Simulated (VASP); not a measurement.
# CdTe (Imm2) in VASP: single point with PBE

Aim: the single point of CdTe with PBE.

Everything below comes from runs of VASP 6.6.1. Logs are shortened: lines on timing, memory, paths and dates and some standing lists are left out, and cuts for length are marked.

### Step 1. The cell of the first run

It takes space group Imm2 (No. 44, orthorhombic). Conventional cell: a = 4.582 Å, b = 4.674 Å, c = 6.480 Å, α = 90.00°, β = 90.00°, γ = 90.00°. Within 3.7 Å of Cd (site symmetry mm2) lie 4 Te at 2.81 to 2.84 Å. Te (site symmetry mm2) has 4 Cd at 2.81 to 2.84 Å within 3.7 Å.

### Step 2. Single point, PBE

Contents of INCAR:

```
SYSTEM = CdTe
PREC     = Accurate       ! precision mode
ENCUT    = 520            ! plane-wave cutoff, eV
EDIFF    = 1E-6           ! SCF threshold, eV
ISMEAR   = 0              ! smearing method
SIGMA    = 0.01           ! smearing width, eV
LREAL    = .False.        ! projectors in reciprocal space
LASPH    = .True.         ! aspherical terms in the spheres
NELM     = 80             ! most SCF steps
ALGO     = Normal         ! electronic algorithm
ISIF     = 2              ! what is computed and relaxed
LWAVE    = .False.        ! write WAVECAR
LCHARG   = .False.        ! write CHGCAR
GGA      = PE             ! functional
NBANDS   = 26             ! bands
```

Contents of KPOINTS:

```
regular mesh
0
Gamma
  6 4 6
  0 0 0
```

Contents of POSCAR:

```
CdTe
1.0
    4.5820519421      0.0000000000      0.0000000000
    0.0000000000      6.4800000000      0.0000000000
    0.0000000000      0.0000000000      4.6736929809
Cd Te
2 2
Direct
    0.0000000000      0.0000000000      0.0000000000
    0.5000000000      0.5000000000      0.5000000000
    0.5000000000      0.2500000000      0.0000000000
    0.0000000000      0.7500000000      0.5000000000
```

Potentials or basis: VASP PAW PBE potentials, release 64 (Cd, Te).

Command:

```sh
$ cat potpaw_PBE.64/Cd/POTCAR potpaw_PBE.64/Te/POTCAR > POTCAR
$ mpirun -np 1 vasp_std > vasp.out
```

OUTCAR:

```text
SYSTEM = CdTe
   PREC = Accurate
   ENCUT = 520
   EDIFF = 1E-6
   ISMEAR = 0
   LREAL = .False.
   LASPH = .True.
   NELM = 80
   ISIF = 2
   GGA = PE

 ion  position               nearest neighbor table
   1  0.000  0.000  0.000-   3 2.81   3 2.81   4 2.84   4 2.84
   2  0.500  0.500  0.500-   4 2.81   4 2.81   3 2.84   3 2.84
   3  0.500  0.250  0.000-   1 2.81   1 2.81   2 2.84   2 2.84
   4  0.000  0.750  0.500-   2 2.81   2 2.81   1 2.84   1 2.84

  LATTYP: Found a simple orthorhombic cell.
 ALAT       =     4.5820519421
 B/A-ratio  =     1.0200000000
 C/A-ratio  =     1.4142135624

  Lattice vectors:

 A1 = (  -4.5820519421,   0.0000000000,   0.0000000000)
 A2 = (   0.0000000000,   0.0000000000,   4.6736929809)
 A3 = (   0.0000000000,   6.4800000000,   0.0000000000)

Analysis of symmetry for initial positions (statically):
=====================================================================
 Subroutine PRICEL returns following result:

  LATTYP: Found a body centered orthorhombic cell.
 ALAT       =     4.5820519421
 B/A-ratio  =     1.0200000000
 C/A-ratio  =     1.4142135624

  Lattice vectors:

 A1 = (   2.2910259710,   3.2400000000,   2.3368464905)
 A2 = (  -2.2910259710,   3.2400000000,  -2.3368464905)
 A3 = (  -2.2910259710,  -3.2400000000,   2.3368464904)

   2 primitive cells build up your supercell.

 Routine SETGRP: Setting up the symmetry group for a
 simple orthorhombic supercell.

 Subroutine GETGRP returns: Found  4 space group operations
 (whereof  4 operations were pure point group operations)
 out of a pool of  8 trial point group operations.

The static configuration has the point symmetry C_2v.

Analysis of symmetry for dynamics (positions and initial velocities):
=====================================================================
 Subroutine PRICEL returns following result:

  LATTYP: Found a body centered orthorhombic cell.
 ALAT       =     4.5820519421
 B/A-ratio  =     1.0200000000
 C/A-ratio  =     1.4142135624

  Lattice vectors:

 A1 = (   2.2910259710,   3.2400000000,   2.3368464905)
 A2 = (  -2.2910259710,   3.2400000000,  -2.3368464905)
 A3 = (  -2.2910259710,  -3.2400000000,   2.3368464904)

   2 primitive cells build up your supercell.

 Routine SETGRP: Setting up the symmetry group for a
 simple orthorhombic supercell.

 Subroutine GETGRP returns: Found  4 space group operations
 (whereof  4 operations were pure point group operations)
 out of a pool of  8 trial point group operations.

The dynamic configuration has the point symmetry C_2v.

 Subroutine INISYM returns: Found  4 space group operations
 (whereof  4 operations are pure point group operations),
 and found     2 'primitive' translations

----------------------------------------------------------------------------------------

                                     Primitive cell

  volume of cell :      69.3849

  direct lattice vectors                    reciprocal lattice vectors
     2.291025971  3.240000000  2.336846490    -0.000000000  0.154320988  0.213963562
    -2.291025971  3.240000000 -2.336846490    -0.218242834  0.154320988  0.000000000
    -2.291025971 -3.240000000  2.336846490    -0.218242834  0.000000000  0.213963562

  length of vectors
     4.605133171  4.605133171  4.605133171     0.263809350  0.267291791  0.305631053

  position of ions in fractional coordinates (direct lattice)
     0.000000000  0.000000000  0.000000000
     0.250000000  0.750000000  0.500000000

  ion indices of the primitive-cell ions
   primitive index   ion index
                 1           1
                 2           3

----------------------------------------------------------------------------------------

 KPOINTS: regular mesh

Automatic generation of k-mesh.
 Grid dimensions read from file:
 generate k-points for:    6    4    6

 Generating k-lattice:

  Cartesian coordinates                     Fractional coordinates (reciprocal lattice)
     0.036373806  0.000000000  0.000000000     0.166666667  0.000000000  0.000000000
     0.000000000  0.038580247  0.000000000     0.000000000  0.250000000  0.000000000
     0.000000000  0.000000000  0.035660594     0.000000000  0.000000000  0.166666667

  Length of vectors
     0.036373806  0.038580247  0.035660594

  Shift w.r.t. Gamma in fractional coordinates (k-lattice)
     0.000000000  0.000000000  0.000000000

 Subroutine IBZKPT returns following result:
 ===========================================

 Found     48 irreducible k-points:

 Following reciprocal coordinates:
            Coordinates               Weight
  0.000000  0.000000  0.000000      1.000000
  0.166667  0.000000  0.000000      2.000000
  0.333333  0.000000  0.000000      2.000000
  0.500000  0.000000  0.000000      1.000000
  0.000000  0.250000  0.000000      2.000000
  0.166667  0.250000  0.000000      4.000000
[... 16 lines left out ...]
  0.333333  0.500000  0.166667      4.000000
  0.500000  0.500000  0.166667      2.000000
 [... further k-points ...]
   k-points           NKPTS =     48   k-points in BZ     NKDIM =     48   number of bands    NBANDS=     26
   number of dos      NEDOS =    301   number of ions     NIONS =      4
   total plane-waves  NPLWV =  62208
   dimension x,y,z NGX =    36 NGY =   48 NGZ =   36
   dimension x,y,z NGXF=    72 NGYF=   96 NGZF=   72
   ions per type =               2   2
   NGX,Y,Z   is equivalent  to a cutoff of  13.06, 12.31, 12.81 a.u.
   NGXF,Y,Z  is equivalent  to a cutoff of  26.12, 24.63, 25.61 a.u.
 SYSTEM =  CdTe
   PREC   = accura    normal or accurate (medium, high low for compatibility)
   ISTART =      0    job   : 0-new  1-cont  2-samecut
   ICHARG =      2    charge: 1-file 2-atom 10-const
   ISPIN  =      1    spin polarized calculation?
   LNONCOLLINEAR =      F non collinear calculations
   LSORBIT =      F    spin-orbit coupling
   LASPH  =      T    aspherical Exc in radial PAW
   ENCUT  =  520.0 eV  38.22 Ry    6.18 a.u.   8.52 12.05  8.69*2*pi/ulx,y,z
   NELM   =     80;   NELMIN=  2; NELMDL= -5     # of ELM steps
   EDIFF  = 0.1E-05   stopping-criterion for ELM
   LREAL  =      F    real-space projection
   EDIFFG = 0.1E-04   stopping-criterion for IOM
   NSW    =      0    number of steps for IOM
   IBRION =     -1    ionic relax: 0-MD 1-quasi-New 2-CG
   NFREE  =      0    steps in history (QN), initial steepest desc. (CG)
   ISIF   =      2    stress and relaxation
   ISYM   =      2    0-nonsym 1-usesym 2-fastsym
   POTIM  = 0.5000    time-step for ionic-motion
   TEBEG  =    0.0;   TEEND  =   0.0 temperature during run
   PSTRESS=    0.0 pullay stress
   NELECT =      36.0000    total number of electrons
   NUPDOWN=      -1.0000    fix difference up-down
   EMIN   =  10.00;   EMAX   =-10.00  energy-range for DOS
   EFERMI =   0.00;   METHOD = LEGACY
   ISMEAR =     0;   SIGMA  =   0.01  broadening in eV -4-tet -1-fermi 0-gaus
   EFERMI_NEDOS =   21; number of points for ismear=-14 and -15
   IALGO  =     38    algorithm
   IMIX   =      4    mixing-type and parameters
     AMIX     =   0.40;   BMIX     =  1.00
     AMIX_MAG =   1.60;   BMIX_MAG =  1.00
  volume/ion in A,a.u.               =      34.69       234.12
  Fermi-wavevector in a.u.,A,eV,Ry     =   1.044104  1.973071 14.832446  1.090154
  Thomas-Fermi vector in A             =   2.178843
   LORBIT       =      0    0 simple, 1 ext, 2 COOP (PROOUT), +10 PAW based schemes
   GGA     = PE    functional components
   LHFCALC =     F    Hartree Fock is set to
   AEXX    =    0.0000 exact exchange contribution
   IVDW    =     0    specifies the selected vdW correction
   LEPSILON=     F    determine dielectric tensor
   LRPA    =     F    only Hartree local field effects (RPA)
 non-spin polarized calculation
 Gauss-broadening in eV      SIGMA  =   0.01
  energy-cutoff  :      520.00
  volume of cell :      138.77
 maximum number of plane-waves:      3762
 NGX is ok and might be reduce to    36
   NGX = 17   NGY = 25   NGZ = 17

 number of electron      35.9999988 magnetization

 Free energy of the ion-electron system (eV)
  ---------------------------------------------------
  ext. energy  EPLUGINS =         0.00000000
  ---------------------------------------------------
  free energy    TOTEN  =        -9.57856260 eV

  energy without entropy =       -9.57856260  energy(sigma->0) =       -9.57856260

 E-fermi :   2.2914     XC(G=0):  -8.4986

 val. band max:        2.1923973245   @ k =   0.0000   0.0000   0.0000
 cond. band min:       2.8876743144   @ k =   0.0000   0.0000   0.0000
 fundamental gap:      0.6952769899
 Fermi energy:         2.2914430074

 k-point     1 :       0.0000    0.0000    0.0000
  band No.  band energies     occupation
      1      -8.8913      2.00000
      2      -8.3958      2.00000
      3      -6.0593      2.00000
      4      -6.0477      2.00000
      5      -6.0416      2.00000
      6      -5.9094      2.00000
[... 18 lines left out ...]
     25       9.6148      0.00000
     26      10.9573      0.00000

 k-point     2 :       0.1667    0.0000    0.0000
  band No.  band energies     occupation
      1      -8.8236      2.00000
      2      -8.3971      2.00000
      3      -6.0311      2.00000
      4      -6.0296      2.00000
      5      -6.0072      2.00000
      6      -5.9345      2.00000
[... 18 lines left out ...]
     25       9.8767      0.00000
     26      10.2106      0.00000

 k-point     3 :       0.3333    0.0000    0.0000
  band No.  band energies     occupation
      1      -8.6636      2.00000
      2      -8.4213      2.00000
      3      -6.0028      2.00000
      4      -5.9941      2.00000
      5      -5.9559      2.00000
      6      -5.9238      2.00000
[... 18 lines left out ...]
     25       8.9165      0.00000
     26       9.1430      0.00000

 k-point     4 :       0.5000    0.0000    0.0000
  band No.  band energies     occupation
      1      -8.5077      2.00000
      2      -8.5077      2.00000
      3      -5.9699      2.00000
      4      -5.9699      2.00000
      5      -5.9641      2.00000
      6      -5.9641      2.00000
[... 18 lines left out ...]
     25       7.9245      0.00000
     26       7.9245      0.00000
[... 496 lines left out ...]
      1      -8.5755      2.00000
      2      -8.5755      2.00000
      3      -5.9921      2.00000
      4      -5.9921      2.00000
      5      -5.9744      2.00000
      6      -5.9744      2.00000
[... 18 lines left out ...]
     25       8.3021      0.00000
     26       8.3021      0.00000

 k-point    23 :       0.3333    0.5000    0.1667
  band No.  band energies     occupation
      1      -8.5110      2.00000
      2      -8.5110      2.00000
      3      -5.9789      2.00000
      4      -5.9789      2.00000
      5      -5.9705      2.00000
      6      -5.9705      2.00000
[... 18 lines left out ...]
     25       8.5462      0.00000
     26       8.5462      0.00000

 k-point    24 :       0.5000    0.5000    0.1667
  band No.  band energies     occupation
      1      -8.4791      2.00000
      2      -8.4791      2.00000
      3      -5.9715      2.00000
      4      -5.9715      2.00000
      5      -5.9701      2.00000
      6      -5.9701      2.00000
[... 18 lines left out ...]
     25       9.3021      0.00000
     26       9.3021      0.00000

 [... further k-points ...]
[... 5 lines left out ...]
  --------------------------------------------------------------------------------------
  -------------------------------------------------------------------------------------
  Total        2.2043814      1.6597100      0.9197762      0.0000000      0.0000000      0.0000000
  in kB       25.4508405     19.1622988     10.6193412      0.0000000      0.0000000      0.0000000
  external PRESSURE =      18.4108268 kB  Pullay stress =       0.0000000 kB

 VOLUME and BASIS-vectors are now :
 -----------------------------------------------------------------------------
  energy-cutoff  :      520.00
  volume of cell :      138.77
      direct lattice vectors                 reciprocal lattice vectors
     4.582051942  0.000000000  0.000000000     0.218242834  0.000000000  0.000000000
     0.000000000  6.480000000  0.000000000     0.000000000  0.154320988  0.000000000
     0.000000000  0.000000000  4.673692981     0.000000000  0.000000000  0.213963562

 POSITION                                       TOTAL-FORCE (eV/Angst)
 -----------------------------------------------------------------------------------
      0.00000      0.00000      0.00000         0.000000     -0.119759     -0.000000
      2.29103      3.24000      2.33685         0.000000     -0.119759      0.000000
      2.29103      1.62000      0.00000         0.000000      0.119759     -0.000000
      0.00000      4.86000      2.33685         0.000000      0.119759     -0.000000
 -----------------------------------------------------------------------------------
    total drift:                                0.000000      0.000277      0.000000

  FREE ENERGIE OF THE ION-ELECTRON SYSTEM (eV)
  ---------------------------------------------------
  free  energy   TOTEN  =        -9.5785626005 eV

  energy  without entropy=       -9.5785626005  energy(sigma->0) =       -9.57856260
```

Run time: 1.8 min. Hardware: 1 thread of Intel Xeon Platinum 8375C at 2.90GHz (Ice Lake), shared host; peak memory 0.32 GiB.

What came out:

```
Free energy            : -9.5786 eV
Pressure               : 1.8 GPa
Largest force          : 0.120 eV/Å
Band gap on the k mesh : 0.70 eV
```

Forces on the atoms (eV/Å):
```
Cd   0.000 -0.120  0.000
Cd   0.000 -0.120  0.000
Te   0.000  0.120  0.000
Te   0.000  0.120  0.000
```

Stress tensor (GPa, compression positive):
```
2.55 0.00 0.00
0.00 1.92 0.00
0.00 0.00 1.06
```

Caveat: spin-orbit coupling is left out, which moves the levels of the heavy elements.
